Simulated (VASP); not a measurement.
Runs of VASP 6.6.1 on SnSe. The structure is that of space group Fm-3m (No. 225), or close to it. The cells are those of the table. 

| level | spin | cell | cutoff (eV) | smearing | share of exact exchange | screening parameter | gap on the mesh (eV) | pressure (GPa) |
| --- | --- | --- | --- | --- | --- | --- | --- | --- |
| BHLYP | off | a = 4.228 Å, angles 60.0°, 2 atoms | 520 | fermi-dirac 0.05 eV | 0.5 | - | 1.31 | 1.9 |
| PBE-based screened hybrid with 25 % exact exchange | off | a = 4.257 Å, angles 60.0°, 2 atoms | 520 | fermi-dirac 0.05 eV | 0.25 | 0.15 1/Å | 0.52 | (a) |
| r2SCANh | non-collinear, zero start, SOC | a = 4.257 Å, angles 60.0°, 2 atoms | 440 | gaussian 0.01 eV | 0.1 | - | - | -1.8 |
| BHLYP | off | a = 4.170 Å, angles 60.0°, 2 atoms | 520 | fermi-dirac 0.05 eV | 0.5 | - | 1.59 | 4.6 |
| PBE-based screened hybrid with 50 % exact exchange | off | a = 4.257 Å, angles 60.0°, 2 atoms | 520 | fermi-dirac 0.05 eV | 0.5 | 0.2 1/Å | (b) | -3.1 |

Alike in all rows: task single point; potentials or basis VASP PAW PBE potentials, release 64 (Sn_d, Se); k mesh 4 × 4 × 4.

Problem. Estimate the missing entries.

Solution. (a) -2.0; (b) 0.32.

Caveats: all runs use coarse meshes; the PAW data sets were made with another functional, which shifts forces and pressure a little; spin-orbit coupling is left out, which moves the levels of the heavy elements (at least some runs).

A k mesh can miss the band edges, and rows without SOC leave out spin-orbit coupling on Se, Sn.

Run times: 5 timed runs behind this (inputs of 2 atoms) took 4.8 to 45 min of wall time each (median 6.5 min), on one MPI rank of various Intel Xeon processors. Among them: BHLYP single point (2 runs), 6.5 to 8.3 min each; r2SCANh single point with spin-orbit coupling, 45 min. Launch command of the longest: `mpirun -np 1 vasp_ncl > vasp.out`. Each time covers all that its run computed. The hosts were shared with other jobs.
